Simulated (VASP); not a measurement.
# Na3Li5S4 (P1) in VASP: single point with r2SCAN

Aim: the single point of Na3Li5S4 with r2SCAN.

Program: VASP 6.6.1. These are calculated values, not measurements. Logs are shortened: lines on timing, memory, paths and dates and some standing lists are left out, and cuts for length are marked.

## (1) The cell of the first run

The typed cell holds 96 atoms: a = 12.057 Å, b = 12.057 Å, c = 12.057 Å, α = 90.00°, β = 90.00°, γ = 90.00°.

## (2) Single point, r2SCAN

The input, POSCAR:

```
Na3Li5S4
1.0
   12.0571950000      0.0000000000      0.0000000000
    0.0000000000     12.0571950000      0.0000000000
    0.0000000000      0.0000000000     12.0571950000
Li Na S
40 24 32
Direct
    0.3713420000      0.1145550000      0.1340350000
    0.3855920000      0.1262430000      0.6183440000
    0.3772150000      0.6274030000      0.1285790000
    0.3355720000      0.6538810000      0.6514540000
    0.8959590000      0.1531290000      0.6022740000
    0.8779500000      0.6301400000      0.1272280000
    0.8706410000      0.6244570000      0.6202250000
    0.1259640000      0.3789070000      0.1272710000
    0.1256540000      0.3867250000      0.6185880000
    0.6244000000      0.3844880000      0.1237250000
    0.6361640000      0.3687610000      0.6069650000
    0.6258990000      0.8699370000      0.1330050000
    0.1222080000      0.6202220000      0.3762060000
    0.1258680000      0.6250850000      0.8793670000
    0.6210920000      0.1174270000      0.3740000000
    0.6223350000      0.1217330000      0.8755290000
    0.6296330000      0.6171530000      0.3678890000
    0.1231940000      0.1287360000      0.1237210000
    0.1292620000      0.6201830000      0.1278810000
    0.1092860000      0.6231820000      0.6301640000
    0.6260680000      0.6309770000      0.1294360000
    0.3892960000      0.3631460000      0.3792610000
    0.3817750000      0.8741420000      0.3695170000
    0.3771730000      0.8692110000      0.8777200000
    0.8682780000      0.8710400000      0.8870220000
    0.3830420000      0.8660230000      0.1265810000
    0.3697730000      0.8797260000      0.6174000000
    0.8819750000      0.3891100000      0.6210740000
    0.8733220000      0.8716660000      0.1278020000
    0.3806010000      0.1222100000      0.3746510000
    0.3741250000      0.6282640000      0.8855410000
    0.8686490000      0.1200100000      0.3760650000
    0.8732580000      0.6243230000      0.3730610000
    0.8827110000      0.6282960000      0.8782050000
    0.1377230000      0.3764460000      0.3710800000
    0.1203840000      0.3876160000      0.8730840000
    0.1378940000      0.8628880000      0.3699180000
    0.6315770000      0.3665820000      0.3649390000
    0.6235690000      0.8669540000      0.3718550000
    0.6239250000      0.8789660000      0.8949070000
    0.8698010000      0.1245600000      0.1295390000
    0.1296940000      0.8683770000      0.1268550000
    0.1169620000      0.8742350000      0.6242390000
    0.6135690000      0.8662880000      0.6280400000
    0.1327390000      0.1228070000      0.3704010000
    0.1232060000      0.1242950000      0.8708790000
    0.6294640000      0.6347200000      0.8739850000
    0.1391050000      0.1310020000      0.6197080000
    0.6183760000      0.1193550000      0.1262360000
    0.6351200000      0.1155090000      0.6229160000
    0.6063180000      0.6183050000      0.6186200000
    0.3688500000      0.3791960000      0.8796000000
    0.8827280000      0.3804200000      0.3711720000
    0.8758180000      0.3828890000      0.8724090000
    0.8788530000      0.8677820000      0.3749800000
    0.3739450000      0.3747500000      0.1363810000
    0.3804560000      0.3903760000      0.6237760000
    0.8767900000      0.3809220000      0.1209510000
    0.8645190000      0.8765650000      0.6302070000
    0.3784240000      0.1230360000      0.8804030000
    0.3789070000      0.6183440000      0.3803230000
    0.8719460000      0.1285100000      0.8679950000
    0.1293680000      0.8665640000      0.8754770000
    0.6212590000      0.3835120000      0.8662800000
    0.9940540000      0.9926370000      0.0043820000
    0.9914770000      0.0108310000      0.4983700000
    0.0104740000      0.5127820000      0.9996080000
    0.0055860000      0.5085620000      0.5035790000
    0.4957280000      0.9828700000      0.0056320000
    0.4917450000      0.9959330000      0.4892130000
    0.5007860000      0.5124520000      0.0120770000
    0.5192360000      0.4793840000      0.4784370000
    0.2386980000      0.2493030000      0.0110270000
    0.2615310000      0.2593440000      0.4914120000
    0.2613230000      0.7376160000      0.0044070000
    0.2469400000      0.7503820000      0.4994790000
    0.7361030000      0.2538790000      0.9991190000
    0.7566580000      0.2468970000      0.4929620000
    0.7567870000      0.7542110000      0.0118240000
    0.7452840000      0.7365800000      0.4902230000
    0.2648840000      0.9917670000      0.2512060000
    0.2654700000      0.9943520000      0.7434150000
    0.2375890000      0.5029650000      0.2515990000
    0.2358900000      0.5124210000      0.7516210000
    0.7428320000      0.9922270000      0.2585370000
    0.7370720000      0.9861880000      0.7740750000
    0.7442040000      0.5094450000      0.2437450000
    0.7575560000      0.5037190000      0.7341670000
    0.0128180000      0.2526620000      0.2447010000
    0.0042770000      0.2661660000      0.7346560000
    0.0039150000      0.7352060000      0.2521760000
    0.9913670000      0.7366800000      0.7553250000
    0.5012640000      0.2435310000      0.2610990000
    0.5041310000      0.2453980000      0.7428820000
    0.5055910000      0.7518640000      0.2477100000
    0.4749600000      0.7479700000      0.7539770000
```

The input, INCAR.step1:

```
PREC     = Accurate       # precision mode
ENCUT    = 830            # plane-wave cutoff, eV
ISMEAR   = -1             # smearing method
SIGMA    = 0.05           # smearing width, eV
LREAL    = Auto         
LASPH    = T              # aspherical terms in the spheres
NELM     = 120            # most SCF steps
NBANDS   = 294            # bands
ISYM     = 0            
GGA      = PE             # functional
ALGO     = Normal         # electronic algorithm
EDIFF    = 1E-5           # SCF threshold, eV
LWAVE    = T              # write WAVECAR
LCHARG   = F              # write CHGCAR
GGA_COMPAT= F            
NCORE    = 4
```

The input, INCAR.step2:

```
PREC     = Accurate       # precision mode
ENCUT    = 830            # plane-wave cutoff, eV
EDIFF    = 1E-6           # SCF threshold, eV
ISMEAR   = -1             # smearing method
SIGMA    = 0.05           # smearing width, eV
LREAL    = Auto         
LASPH    = T              # aspherical terms in the spheres
NELM     = 120            # most SCF steps
ALGO     = Normal         # electronic algorithm
ISIF     = 2              # what is computed and relaxed
LWAVE    = F              # write WAVECAR
LCHARG   = T              # write CHGCAR
METAGGA  = R2SCAN         # meta-GGA
LMIXTAU  = T            
LELF     = T              # ELF
LVHAR    = T            
NBANDS   = 294            # bands
ISYM     = 0            
ISTART   = 1            
GGA_COMPAT= F            
NCORE    = 4
```

The input, KPOINTS:

```
Automatic mesh
0
Gamma
  1 1 1
  0.25 0.25 0.25
```

Potentials or basis: VASP PAW PBE potentials, release 64 (Li_sv, Na_pv, S).

Command:

```
> cat potpaw_PBE.64/Li_sv/POTCAR potpaw_PBE.64/Na_pv/POTCAR potpaw_PBE.64/S/POTCAR > POTCAR
> cp INCAR.step1 INCAR
> mpirun -np 4 vasp_std > vasp.out
> cp INCAR.step2 INCAR
> mpirun -np 4 vasp_std > vasp.out
```

OUTCAR:

```text
PREC = Accurate
   ENCUT = 830
   EDIFF = 1E-6
   ISMEAR = -1
   LREAL = Auto
   LASPH = T
   NELM = 120
   ISIF = 2
   METAGGA = R2SCAN
   ISYM = 0
   ISTART = 1

 ion  position               nearest neighbor table
   1  0.371  0.115  0.134-  81 2.42  69 2.68  93 2.69
   2  0.386  0.126  0.618-  94 2.52  70 2.56  82 2.63  74 2.67
   3  0.377  0.627  0.129-  75 2.44  71 2.47  95 2.59
   4  0.336  0.654  0.651-  96 2.37  84 2.41  76 2.42
   5  0.896  0.153  0.602-  78 2.42  66 2.42  90 2.47
   6  0.878  0.630  0.127-  91 2.49  79 2.51  87 2.59  67 2.63
   7  0.871  0.624  0.620-  88 2.42  80 2.56  68 2.56  92 2.57
   8  0.126  0.379  0.127-  89 2.49  73 2.50  83 2.51  67 2.63
   9  0.126  0.387  0.619-  68 2.49  90 2.49  84 2.58
  10  0.624  0.384  0.124-  71 2.53  87 2.54  77 2.56
  11  0.636  0.369  0.607-  78 2.48  72 2.48  88 2.67
  12  0.626  0.870  0.133-  95 2.46  85 2.54  79 2.56  69 2.58
  13  0.122  0.620  0.376-  68 2.48  83 2.49  91 2.49  76 2.63
  14  0.126  0.625  0.879-  67 2.42  84 2.44  92 2.58  75 2.60
  15  0.621  0.117  0.374-  93 2.50  85 2.52  70 2.55  78 2.68
  16  0.622  0.122  0.876-  86 2.47  77 2.58  94 2.61
  17  0.630  0.617  0.368-  87 2.42  80 2.49  72 2.51  95 2.64
[... 81 lines left out ...]
  88  0.758  0.504  0.734-   7 2.42  28 2.45  54 2.63  11 2.67  51 2.68  64 2.71  47 2.78
  89  0.013  0.253  0.245-  18 2.48   8 2.49  35 2.61  45 2.62  53 2.68  41 2.70  58 2.70
  90  0.004  0.266  0.735-   5 2.47   9 2.49  28 2.50  36 2.62  54 2.67  48 2.69  46 2.77
  91  0.004  0.735  0.252-   6 2.49  13 2.49  33 2.53  19 2.54  37 2.64  55 2.65  42 2.68
  92  0.991  0.737  0.755-  34 2.37  20 2.48   7 2.57  14 2.58  63 2.71  59 2.73  43 2.75
  93  0.501  0.244  0.261-  22 2.44  30 2.48  38 2.50  15 2.50  49 2.62  56 2.67   1 2.69
  94  0.504  0.245  0.743-   2 2.52  16 2.61  64 2.64  50 2.65  60 2.69  57 2.71
  95  0.506  0.752  0.248-  12 2.46  39 2.49  26 2.49  21 2.50  23 2.56   3 2.59  17 2.64  61 2.74

  96  0.475  0.748  0.754-   4 2.37  24 2.40  31 2.47  27 2.62  44 2.67  47 2.73  51 2.76

IMPORTANT INFORMATION: All symmetrisations will be switched off!
NOSYMM: (Re-)initialisation of all symmetry stuff for point group C_1.

----------------------------------------------------------------------------------------

                                     Primitive cell

  volume of cell :    1752.8262

  direct lattice vectors                    reciprocal lattice vectors
    12.057195000  0.000000000  0.000000000     0.082938030  0.000000000  0.000000000
     0.000000000 12.057195000  0.000000000     0.000000000  0.082938030  0.000000000
     0.000000000  0.000000000 12.057195000     0.000000000  0.000000000  0.082938030

  length of vectors
    12.057195000 12.057195000 12.057195000     0.082938030  0.082938030  0.082938030

  position of ions in fractional coordinates (direct lattice)
     0.371342000  0.114555000  0.134035000
     0.385592000  0.126243000  0.618344000
     0.377215000  0.627403000  0.128579000
[... 239 lines left out ...]
   LSORBIT =      F    spin-orbit coupling
   LASPH  =      T    aspherical Exc in radial PAW
   ENCUT  =  830.0 eV  61.00 Ry    7.81 a.u.  28.32 28.32 28.32*2*pi/ulx,y,z
   NELM   =    120;   NELMIN=  2; NELMDL=  0     # of ELM steps
   EDIFF  = 0.1E-05   stopping-criterion for ELM
   LREAL  =      T    real-space projection
   EDIFFG = 0.1E-04   stopping-criterion for IOM
   NSW    =      0    number of steps for IOM
   IBRION =     -1    ionic relax: 0-MD 1-quasi-New 2-CG
   NFREE  =      0    steps in history (QN), initial steepest desc. (CG)
   ISIF   =      2    stress and relaxation
   ISYM   =      0    0-nonsym 1-usesym 2-fastsym
   POTIM  = 0.5000    time-step for ionic-motion
   TEBEG  =    0.0;   TEEND  =   0.0 temperature during run
   PSTRESS=    0.0 pullay stress
   NELECT =     480.0000    total number of electrons
   NUPDOWN=      -1.0000    fix difference up-down
   EMIN   =  10.00;   EMAX   =-10.00  energy-range for DOS
   EFERMI =   0.00;   METHOD = LEGACY
   ISMEAR =    -1;   SIGMA  =   0.05  broadening in eV -4-tet -1-fermi 0-gaus
   EFERMI_NEDOS =   21; number of points for ismear=-14 and -15
   IALGO  =     38    algorithm
   IMIX   =      4    mixing-type and parameters
     AMIX     =   0.40;   BMIX     =  1.00
     AMIX_MAG =   1.60;   BMIX_MAG =  1.00
  volume/ion in A,a.u.               =      18.26       123.22
  Fermi-wavevector in a.u.,A,eV,Ry     =   1.063104  2.008975 15.377161  1.130189
  Thomas-Fermi vector in A             =   2.198577
   LORBIT       =      0    0 simple, 1 ext, 2 COOP (PROOUT), +10 PAW based schemes
   METAGGA = R2SCAN    functional components
   LHFCALC =     F    Hartree Fock is set to
   AEXX    =    0.0000 exact exchange contribution
   IVDW    =     0    specifies the selected vdW correction
   LEPSILON=     F    determine dielectric tensor
   LRPA    =     F    only Hartree local field effects (RPA)
 non-spin polarized calculation
  energy-cutoff  :      830.00
  volume of cell :     1752.83
 maximum number of plane-waves:     95157
 NGX is ok and might be reduce to   120

 number of electron     480.0000011 magnetization

 Free energy of the ion-electron system (eV)
  ---------------------------------------------------
  ext. energy  EPLUGINS =         0.00000000
  ---------------------------------------------------
  free energy    TOTEN  =      -570.36338969 eV

  energy without entropy =     -570.36338969  energy(sigma->0) =     -570.36338969

 E-fermi :   1.9825     XC(G=0):  -8.6461

 val. band max:        0.6006697630   @ k =  -0.2500   0.2500   0.2500
 cond. band min:       4.9297657749   @ k =   0.2500  -0.2500   0.2500
 fundamental gap:      4.3290960119
 Fermi energy:         1.9825204818

 k-point     1 :       0.2500    0.2500    0.2500
  band No.  band energies     occupation
      1     -45.6679      2.00000
      2     -45.5327      2.00000
      3     -45.5001      2.00000
      4     -45.4087      2.00000
      5     -45.3371      2.00000
      6     -45.3331      2.00000
[... 1009 lines left out ...]
    251       5.8170      0.00000
    252       5.8841      0.00000
 [bands above 252 left out]

------------------------ aborting loop because EDIFF is reached ----------------------------------------

  FORCE on cell =-STRESS in cart. coord.  units (eV):
  Direction    XX          YY          ZZ          XY          YZ          ZX
  --------------------------------------------------------------------------------------
  -------------------------------------------------------------------------------------
  Total        3.4291934      2.9236367      2.8248011     -0.2085149     -0.0010328     -2.3372260
  in kB        3.1344670      2.6723611      2.5820200     -0.1905939     -0.0009440     -2.1363501
  external PRESSURE =       2.7962827 kB  Pullay stress =       0.0000000 kB

 VOLUME and BASIS-vectors are now :
 -----------------------------------------------------------------------------
  energy-cutoff  :      830.00
  volume of cell :     1752.83
      direct lattice vectors                 reciprocal lattice vectors
    12.057195000  0.000000000  0.000000000     0.082938030  0.000000000  0.000000000
     0.000000000 12.057195000  0.000000000     0.000000000  0.082938030  0.000000000
     0.000000000  0.000000000 12.057195000     0.000000000  0.000000000  0.082938030

 POSITION                                       TOTAL-FORCE (eV/Angst)
 -----------------------------------------------------------------------------------
      4.47734      1.38121      1.61609         0.013690      0.008772      0.002758
      4.64916      1.52214      7.45549         0.031510      0.030324      0.022702
      4.54815      7.56472      1.55030         0.022148      0.005935      0.007299
      4.04606      7.88397      7.85471         0.017423     -0.023748      0.011103
     10.80275      1.84631      7.26174        -0.006907      0.000267      0.003503
     10.58561      7.59772      1.53401        -0.014363      0.023863     -0.009309
[... 88 lines left out ...]
      6.09601      9.06537      2.98669        -0.005498     -0.029967      0.035929
      5.72669      9.01842      9.09085         0.064507     -0.001885     -0.001765
 -----------------------------------------------------------------------------------
    total drift:                               -0.168603     -0.203466     -0.138238

  FREE ENERGIE OF THE ION-ELECTRON SYSTEM (eV)
  ---------------------------------------------------
  free  energy   TOTEN  =      -570.3633896868 eV

  energy  without entropy=     -570.3633896868  energy(sigma->0) =     -570.36338969
```

Wall time 1.7 h (4 MPI ranks of AMD EPYC 9R45 (Zen 5), shared host); peak memory 1.4 GiB.

What came out:

```yaml
Free_energy: -570.3634 eV
Pressure: 0.3 GPa
Largest_force: 0.070 eV/Å
Band_gap_on_the_k_mesh: 4.33 eV
```

Forces on the atoms (eV/Å):
```
Li   0.014  0.009  0.003
Li   0.032  0.030  0.023
Li   0.022  0.006  0.007
Li   0.017 -0.024  0.011
Li  -0.007  0.000  0.004
Li  -0.014  0.024 -0.009
Li   0.003  0.012  0.011
Li   0.019 -0.002  0.013
Li   0.039 -0.022  0.014
Li   0.010  0.003  0.003
Li  -0.024  0.025 -0.017
Li   0.000  0.010 -0.004
Li   0.004 -0.011  0.003
Li   0.014  0.025  0.001
Li   0.003  0.005  0.012
Li  -0.001  0.014  0.010
Li  -0.010  0.022  0.016
Li  -0.007 -0.029 -0.012
Li  -0.003  0.000 -0.002
Li   0.025 -0.009  0.013
Li  -0.002 -0.007 -0.004
Li   0.006  0.011 -0.015
Li   0.004 -0.035 -0.018
Li   0.027 -0.026 -0.031
Li   0.019  0.000 -0.013
Li  -0.013 -0.011 -0.004
Li   0.016 -0.001  0.008
Li   0.002 -0.008 -0.015
Li  -0.008  0.032 -0.019
Li  -0.010  0.010 -0.005
Li  -0.026 -0.020 -0.013
Li   0.009 -0.006 -0.003
Li  -0.019 -0.031 -0.014
Li  -0.031 -0.028 -0.019
Li  -0.009 -0.001  0.002
Li   0.009 -0.010  0.007
Li  -0.011 -0.001 -0.006
Li   0.002 -0.003 -0.008
Li  -0.015  0.006  0.011
Li  -0.028 -0.047 -0.023
Na   0.006  0.012 -0.006
Na  -0.005 -0.010 -0.003
Na  -0.004  0.018  0.018
Na   0.001  0.003  0.003
Na   0.013  0.002  0.012
Na  -0.003  0.006 -0.005
Na  -0.005 -0.014  0.008
Na  -0.013 -0.011  0.011
Na  -0.008  0.012 -0.008
Na  -0.014 -0.005  0.000
Na   0.013  0.012  0.008
Na   0.009  0.000 -0.004
Na   0.004  0.000 -0.016
Na  -0.007  0.003  0.012
Na   0.002 -0.018  0.003
Na   0.012  0.004  0.001
Na  -0.012  0.000  0.020
Na  -0.008 -0.007 -0.004
Na  -0.006 -0.026 -0.022
Na   0.007  0.011 -0.009
Na   0.005  0.000 -0.023
Na  -0.002  0.016  0.005
Na  -0.001  0.006 -0.003
Na  -0.006  0.006  0.012
S    0.006  0.025 -0.005
S    0.026 -0.024  0.012
S   -0.057 -0.040 -0.003
S   -0.001 -0.020 -0.022
S    0.003  0.054  0.017
S    0.034 -0.003  0.061
S   -0.013 -0.039 -0.034
S   -0.038  0.046  0.033
S    0.046  0.003 -0.049
S   -0.016 -0.009  0.019
S   -0.034  0.041  0.006
S   -0.001  0.002  0.002
S    0.022 -0.005  0.007
S    0.012  0.009  0.008
S   -0.013 -0.014 -0.019
S   -0.010  0.037  0.033
S   -0.046  0.011 -0.010
S   -0.065  0.021  0.005
S    0.049 -0.022  0.008
S    0.005 -0.030 -0.007
S    0.018  0.016 -0.011
S    0.009 -0.006 -0.045
S    0.035 -0.025 -0.002
S   -0.033  0.000  0.041
S   -0.042 -0.007  0.000
S    0.002 -0.028  0.042
S   -0.013  0.036 -0.008
S    0.023  0.059 -0.004
S    0.006 -0.015 -0.046
S   -0.009  0.028  0.005
S   -0.005 -0.030  0.036
S    0.065 -0.002 -0.002
```

Stress tensor (GPa, compression positive):
```
 0.31 -0.02 -0.21
-0.02  0.27  0.00
-0.21  0.00  0.26
```

Caveat: the PAW data sets were made with another functional, which shifts forces and pressure a little; a shifted mesh leaves out Γ, where band edges can lie. A k mesh can miss the band edges.
